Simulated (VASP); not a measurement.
A run of VASP 6.6.1 is set up as follows.

Contents of INCAR:

```
ALGO = Normal
EDIFF = 1E-6
ENCUT = 500
GGA = PS
GGA_COMPAT = F
ISIF = 2
ISMEAR = 1
LASPH = T
LCHARG = T
LELF = T
LREAL = F
LVHAR = T
LWAVE = F
NBANDS = 12
NELM = 120
PREC = Accurate
SIGMA = 0.05
```

Contents of KPOINTS:

```
k-points
0
Gamma
  6 6 6
```

File POSCAR:

```
In
1.0
   -1.8654187079      1.8899294234      1.8780096231
    1.8742533834     -1.8728811039      1.8697959791
    1.8705672603      1.8780396730     -1.8609713202
In
1
Direct
    0.0000000000      0.0000000000      0.0000000000
```

Potentials or basis: VASP PAW PBE potentials, release 64 (In_d).

Command:

```console
$ cat potpaw_PBE.64/In_d/POTCAR > POTCAR
$ mpirun -np 1 vasp_std > vasp.out
```

Estimate the pressure.

-1.8 GPa.

Estimate the band gap on the k mesh.

zero (an odd number of electrons rules out a gap without spin polarisation).

Stress tensor (GPa, compression positive):
```
-2.25  0.00 -0.31
 0.00 -1.68  0.30
-0.31  0.30 -1.57
```

Caveat: the k points lie up to 0.39 Å⁻¹ apart, too coarse for converged energies and pressures of a metal; the PAW data sets were made with another functional, which shifts forces and pressure a little; spin-orbit coupling is left out, which moves the levels of the heavy elements.

Time and hardware: the PBEsol single point behind this took 11 s of wall time on one MPI rank of Intel Xeon (Emerald Rapids). The host was shared with other jobs, which can slow a run.
